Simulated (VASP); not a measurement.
# LiH (Fm-3m) in VASP: single point with LDA

Aim: the single point of LiH with LDA.

Program: VASP 6.6.1. These are calculated values, not measurements. Logs are shortened: lines on timing, memory, paths and dates and some standing lists are left out, and cuts for length are marked.

## (1) The cell of the first run

The structure is cubic, space group Fm-3m (No. 225). Conventional cell: a = 4.073 Å, b = 4.073 Å, c = 4.073 Å, α = 90.00°, β = 90.00°, γ = 90.00°. Within 2.7 Å of Li (site symmetry m-3m) lie 6 H at 2.04 Å. Within 2.7 Å of H (site symmetry m-3m) lie 6 Li at 2.04 Å.

## (2) Single point, LDA

The input, INCAR:

```
ALGO = Normal
EDIFF = 1E-6
ENCUT = 750
GGA_COMPAT = F
ISIF = 2
ISMEAR = 0
LASPH = T
LCHARG = F
LREAL = F
LWAVE = F
NBANDS = 15
NELM = 120
PREC = Accurate
SIGMA = 0.1
```

The input, KPOINTS:

```
k-points
0
Gamma
  6 6 6
```

The input, POSCAR:

```
LiH
1.0
    0.0000000000      2.0367500000      2.0367500000
    2.0367500000      0.0000000000      2.0367500000
    6.1102500000      6.1102500000      0.0000000000
Li H
3 3
Direct
    0.0000000000      0.0000000000      0.0000000000
    0.0000000000      0.0000000000      0.3333333333
    0.0000000000      0.0000000000      0.6666666667
    0.5000000000      0.5000000000      0.1666666667
    0.5000000000      0.5000000000      0.5000000000
    0.5000000000      0.5000000000      0.8333333333
```

Potentials or basis: VASP PAW LDA potentials, release 64 (Li_sv, H).

Launch:

```
$ cat potpaw_LDA.64/Li_sv/POTCAR potpaw_LDA.64/H/POTCAR > POTCAR
$ mpirun -np 1 vasp_std > vasp.out
```

OUTCAR:

```text
EDIFF = 1E-6
   ENCUT = 750
   ISIF = 2
   ISMEAR = 0
   LASPH = T
   LREAL = F
   NELM = 120
   PREC = Accurate

 ion  position               nearest neighbor table
   1  0.000  0.000  0.000-
   2  0.000  0.000  0.333-
   3  0.000  0.000  0.667-
   4  0.500  0.500  0.167-
   5  0.500  0.500  0.500-
   6  0.500  0.500  0.833-

  LATTYP: Found a hexagonal cell.
 ALAT       =     2.8803994732
 C/A-ratio  =     2.4494897428

  Lattice vectors:

 A1 = (   0.0000000000,  -2.0367500000,  -2.0367500000)
 A2 = (  -2.0367500000,   2.0367500000,   0.0000000000)
 A3 = (   4.0735000000,   4.0735000000,  -4.0735000000)

Analysis of symmetry for initial positions (statically):
=====================================================================
 Subroutine PRICEL returns following result:

  LATTYP: Found a face centered cubic cell.
 ALAT       =     4.0735000000

  Lattice vectors:

 A1 = (   0.0000000000,   2.0367500000,   2.0367500000)
 A2 = (   2.0367500000,   0.0000000000,   2.0367500000)
 A3 = (   2.0367499998,   2.0367499998,   0.0000000000)

   3 primitive cells build up your supercell.

 Routine SETGRP: Setting up the symmetry group for a
 hexagonal supercell.

 Subroutine GETGRP returns: Found 12 space group operations
 (whereof 12 operations were pure point group operations)
 out of a pool of 24 trial point group operations.

The static configuration has the point symmetry D_3d.

Analysis of symmetry for dynamics (positions and initial velocities):
=====================================================================
 Subroutine PRICEL returns following result:

  LATTYP: Found a face centered cubic cell.
 ALAT       =     4.0735000000

  Lattice vectors:

 A1 = (   0.0000000000,   2.0367500000,   2.0367500000)
 A2 = (   2.0367500000,   0.0000000000,   2.0367500000)
 A3 = (   2.0367499998,   2.0367499998,   0.0000000000)

   3 primitive cells build up your supercell.

 Routine SETGRP: Setting up the symmetry group for a
 hexagonal supercell.

 Subroutine GETGRP returns: Found 12 space group operations
 (whereof 12 operations were pure point group operations)
 out of a pool of 24 trial point group operations.

The dynamic configuration has the point symmetry D_3d.

[... 108 lines left out ...]
   PSTRESS=    0.0 pullay stress
   NELECT =      12.0000    total number of electrons
   NUPDOWN=      -1.0000    fix difference up-down
   EMIN   =  10.00;   EMAX   =-10.00  energy-range for DOS
   EFERMI =   0.00;   METHOD = LEGACY
   ISMEAR =     0;   SIGMA  =   0.10  broadening in eV -4-tet -1-fermi 0-gaus
   EFERMI_NEDOS =   21; number of points for ismear=-14 and -15
   IALGO  =     38    algorithm
   IMIX   =      4    mixing-type and parameters
     AMIX     =   0.40;   BMIX     =  1.00
     AMIX_MAG =   1.60;   BMIX_MAG =  1.00
  volume/ion in A,a.u.               =       8.45        57.02
  Fermi-wavevector in a.u.,A,eV,Ry     =   1.012699  1.913724 13.953585  1.025560
  Thomas-Fermi vector in A             =   2.145824
   LORBIT       =      0    0 simple, 1 ext, 2 COOP (PROOUT), +10 PAW based schemes
   GGA     = CA    functional components
   LHFCALC =     F    Hartree Fock is set to
   AEXX    =    0.0000 exact exchange contribution
   IVDW    =     0    specifies the selected vdW correction
   LEPSILON=     F    determine dielectric tensor
   LRPA    =     F    only Hartree local field effects (RPA)
 non-spin polarized calculation
 Gauss-broadening in eV      SIGMA  =   0.10
  energy-cutoff  :      750.00
  volume of cell :       50.69
 maximum number of plane-waves:      2384
 NGX is ok and might be reduce to    28

 number of electron      11.9999998 magnetization

 Free energy of the ion-electron system (eV)
  ---------------------------------------------------
  ext. energy  EPLUGINS =         0.00000000
  ---------------------------------------------------
  free energy    TOTEN  =       -19.40533061 eV

  energy without entropy =      -19.40533061  energy(sigma->0) =      -19.40533061

 E-fermi :   0.5390     XC(G=0):  -8.6488

 val. band max:       -0.0255383191   @ k =   0.5000   0.5000   0.0000
 cond. band min:       2.6262098665   @ k =   0.5000   0.5000   0.0000
 fundamental gap:      2.6517481857
 Fermi energy:         0.5389555141

 k-point     1 :       0.0000    0.0000    0.0000
  band No.  band energies     occupation
      1     -43.5218      2.00000
      2     -43.4892      2.00000
      3     -43.4892      2.00000
      4      -5.4078      2.00000
      5      -3.6524      2.00000
      6      -3.6524      2.00000
      7       6.8355      0.00000
      8       6.8355      0.00000
      9      13.7078      0.00000
     10      13.7078      0.00000
     11      15.4770      0.00000
     12      15.5188      0.00000
     13      15.5188      0.00000
     14      15.5188      0.00000
[... 401 lines left out ...]
      2     -43.4730      2.00000
      3     -43.4651      2.00000
      4      -2.4838      2.00000
      5      -1.9753      2.00000
      6      -0.3670      2.00000
      7       4.1104      0.00000
      8       5.0973      0.00000
      9       5.9295      0.00000
     10       5.9909      0.00000
     11       7.9544      0.00000
     12      10.4908      0.00000
     13      11.0344      0.00000
     14      11.5322      0.00000
     15      13.3679      0.00000

 [... further k-points ...]

------------------------ aborting loop because EDIFF is reached ----------------------------------------

  FORCE on cell =-STRESS in cart. coord.  units (eV):
  Direction    XX          YY          ZZ          XY          YZ          ZX
  --------------------------------------------------------------------------------------
  -------------------------------------------------------------------------------------
  Total       -1.3326036     -1.3326036     -1.3326036     -0.0016037      0.0016037      0.0016037
  in kB      -42.1160018    -42.1160018    -42.1160018     -0.0506828      0.0506828      0.0506828
  external PRESSURE =     -42.1160018 kB  Pullay stress =       0.0000000 kB

 VOLUME and BASIS-vectors are now :
 -----------------------------------------------------------------------------
  energy-cutoff  :      750.00
  volume of cell :       50.69
      direct lattice vectors                 reciprocal lattice vectors
     0.000000000  2.036750000  2.036750000    -0.245489137  0.245489137  0.245489137
     2.036750000  0.000000000  2.036750000     0.245489137 -0.245489137  0.245489137
     6.110250000  6.110250000  0.000000000     0.081829712  0.081829712 -0.081829712

 POSITION                                       TOTAL-FORCE (eV/Angst)
 -----------------------------------------------------------------------------------
      0.00000      0.00000      0.00000        -0.000000      0.000000     -0.000000
      2.03675      2.03675      0.00000        -0.000000     -0.000000      0.000000
      4.07350      4.07350      0.00000         0.000000      0.000000     -0.000000
      2.03675      2.03675      2.03675        -0.000000     -0.000000     -0.000000
      4.07350      4.07350      2.03675        -0.000000     -0.000000     -0.000000
      6.11025      6.11025      2.03675        -0.000000     -0.000000     -0.000000
 -----------------------------------------------------------------------------------
    total drift:                                0.000000      0.000000      0.000000

  FREE ENERGIE OF THE ION-ELECTRON SYSTEM (eV)
  ---------------------------------------------------
  free  energy   TOTEN  =       -19.4053306128 eV

  energy  without entropy=      -19.4053306128  energy(sigma->0) =      -19.40533061
```

OSZICAR:

```text
N       E                     dE             d eps       ncg     rms          rms(c)
DAV:   1     0.393124998407E+02    0.39312E+02   -0.53996E+03  1020   0.964E+02
DAV:   2    -0.131323562303E+02   -0.52445E+02   -0.50639E+02  1295   0.215E+02
DAV:   3    -0.200762241185E+02   -0.69439E+01   -0.68884E+01  1967   0.449E+01
DAV:   4    -0.201565597912E+02   -0.80336E-01   -0.80329E-01  1169   0.776E+00
DAV:   5    -0.201575337585E+02   -0.97397E-03   -0.97396E-03  1582   0.782E-01    0.481E+00
DAV:   6    -0.195876037234E+02    0.56993E+00   -0.29317E-01  1262   0.212E+00    0.238E+00
DAV:   7    -0.193992943180E+02    0.18831E+00   -0.41429E-01  1434   0.267E+00    0.348E-01
DAV:   8    -0.194058723250E+02   -0.65780E-02   -0.49880E-02  1360   0.121E+00    0.158E-01
DAV:   9    -0.194053479749E+02    0.52435E-03   -0.11156E-03  1453   0.182E-01    0.769E-02
DAV:  10    -0.194053407519E+02    0.72229E-05   -0.21189E-04  1463   0.901E-02    0.386E-02
DAV:  11    -0.194053309565E+02    0.97954E-05   -0.13553E-05  1581   0.342E-02    0.777E-03
DAV:  12    -0.194053306128E+02    0.34369E-06   -0.38028E-06  1348   0.123E-02
   1 F= -.19405331E+02 E0= -.19405331E+02  d E =-.113542E-16
```

stdout:

```text
POSCAR found type information on POSCAR LiH
 POSCAR found :  2 types and       6 ions
 scaLAPACK will be used
 LDA part: xc-table for (Slater(with rela. corr.)+CA(PZ))
 , standard interpolation
 POSCAR, INCAR and KPOINTS ok, starting setup
 FFT: planning ... GRIDC
 FFT: planning ... GRID_SOFT
 FFT: planning ... GRID
 WAVECAR not read
 entering main loop
```

Run time: 38 s. Hardware: 1 thread of Intel Xeon 8481C, shared host; peak memory 0.2 GiB.

What came out:

| Property | Result |
| --- | --- |
| Free energy | -19.4053 eV |
| Pressure | -4.2 GPa |
| Band gap on the k mesh | 2.65 eV |

Levels at points of the mesh, in eV from the valence-band top:
| k point | band 4 | band 5 | band 6 | band 7 | band 8 | band 9 |
| --- | --- | --- | --- | --- | --- | --- |
| (0.00, 0.00, 0.00) | -5.38 | -3.63 | -3.63 | 6.86 | 6.86 | 13.73 |
| (0.50, 0.00, 0.00) | -2.62 | -1.11 | -1.11 | 4.38 | 4.38 | 4.52 |
| (0.50, 0.50, 0.00) | -2.22 | -2.22 | 0.00 | 2.65 | 4.89 | 4.89 |
| (0.00, 0.00, 0.50) | -4.91 | -4.91 | -2.62 | 4.52 | 11.89 | 11.89 |

Caveat: the cell stands under tension.
